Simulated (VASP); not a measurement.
SnO2, 3 atoms in the cell. The cell holds a slab with vacuum, 3 atoms: a = 3.062 Å, b = 3.062 Å, c = 28.886 Å, α = 90.00°, β = 90.00°, γ = 120.00°. 

```yaml
Program: VASP 6.6.1
Task: single point
Functional: LDA
Potentials_or_basis: VASP PAW LDA potentials, release 64 (Sn_d, O_h)
Cutoff: 1000 eV
k_mesh: 12 × 12 × 1
Occupations: gaussian, width 0.01 eV
Spin: no spin polarisation
Dipole_correction: yes
Further_INCAR_settings: ALGO = Normal; EDIFF = 1e-06; NBANDS = 20; NELMDL = -8
```

Potentials or basis: VASP PAW LDA potentials, release 64 (Sn_d, O_h).

Command:

```console
$ cat potpaw_LDA.64/Sn_d/POTCAR potpaw_LDA.64/O_h/POTCAR > POTCAR
$ mpirun -np 1 vasp_std > vasp.out
```

Hardware: 1 thread of Intel(R) Xeon(R) Platinum 8259CL CPU @ 2.50GHz (Skylake/Cascade Lake), with other jobs on the host.

**Question.** How long does it take, and how much memory?

**Answer.** It took 5.3 min on 1 thread of Intel(R) Xeon(R) Platinum 8259CL CPU @ 2.50GHz (Skylake/Cascade Lake) (shared host), peak memory 0.58 GiB. Counts: scf iterations 22, k points 19.
